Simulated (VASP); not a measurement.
A run of VASP 6.6.1:

The input INCAR:

```
ALGO = Fast
EDIFF = 1E-6
ENCUT = 520
ISIF = 2
ISMEAR = 0
LASPH = T
LCHARG = F
LREAL = F
LWAVE = F
NBANDS = 48
NELM = 60
PREC = Accurate
SIGMA = 0.1
```

File KPOINTS:

```
k-points
0
Gamma
  8 8 8
```

The input POSCAR:

```
Ta3Sb
1.0
    5.2005941987      0.0000000000      0.0000000000
    0.0000000000      5.2005941987      0.0000000000
    0.0000000000      0.0000000000      5.2005941987
Ta Sb
6 2
Direct
    0.2500000000      0.0000000000      0.5000000000
    0.5000000000      0.7500000000      0.0000000000
    0.7500000000      0.0000000000      0.5000000000
    0.5000000000      0.2500000000      0.0000000000
    0.0000000000      0.5000000000      0.7500000000
    0.0000000000      0.5000000000      0.2500000000
    0.0000000000      0.0000000000      0.0000000000
    0.5000000000      0.5000000000      0.5000000000
```

Potentials or basis: VASP PAW LDA potentials, release 64 (Ta_pv, Sb).

Run with:

```sh
$ cat potpaw_LDA.64/Ta_pv/POTCAR potpaw_LDA.64/Sb/POTCAR > POTCAR
$ mpirun -np 1 vasp_std > vasp.out
```

Hardware: 1 thread of Intel(R) Xeon(R) 6975P-C (Granite Rapids), on a shared host.

Task: Estimate the wall time of this run.

Result: Wall time 2.2 min on 1 thread of Intel(R) Xeon(R) 6975P-C (Granite Rapids), on a shared host, peak memory 0.3 GiB. Counts: scf iterations 15, k points 35.
